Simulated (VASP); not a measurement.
Wanted: the native input for a VASP 6.6.1 run.

- Task: single point
- Functional: PBE
- Potentials or basis: VASP PAW PBE potentials, release 64 (Rh_pv)
- Cutoff: 500 eV
- k mesh: 23 × 23 × 23
- Occupations: fermi-dirac, width 0.1 eV
- Spin: no spin polarisation
- Dipole correction: no
- Further INCAR settings: ALGO = Normal; EDIFF = 1e-06; NBANDS = 14

The structure of Rh lies in POSCAR:

```
Rh
1.0
    0.0000000000      1.9160595457      1.9160595457
    1.9160595457      0.0000000000      1.9160595457
    1.9160595457      1.9160595457      0.0000000000
Rh
1
Direct
    0.0000000000      0.0000000000      0.0000000000
```

One way to write it, as run:

INCAR

```
SYSTEM = Rh
ALGO = Normal ; EDIFF = 1E-6
ENCUT = 500 ; GGA = PE
GGA_COMPAT = .False. ; ISIF = 2
ISMEAR = -1 ; LASPH = .True.
LCHARG = .False. ; LREAL = .False.
LWAVE = .False. ; NBANDS = 14
NELM = 120 ; PREC = Accurate
SIGMA = 0.1
```

KPOINTS

```
k-points
0
Gamma
  23 23 23
  0 0 0
```

Potentials or basis: VASP PAW PBE potentials, release 64 (Rh_pv).

Command:

```console
$ cat potpaw_PBE.64/Rh_pv/POTCAR > POTCAR
$ mpirun -np 1 vasp_std > vasp.out
```

It gave:

```yaml
Pressure: 0.1 GPa
Band_gap_on_the_k_mesh: zero (an odd number of electrons rules out a gap without spin polarisation)
```

Wall time 36 s on 1 thread of Intel(R) Xeon(R) Processor (Emerald Rapids) (shared host), peak memory 0.17 GiB.
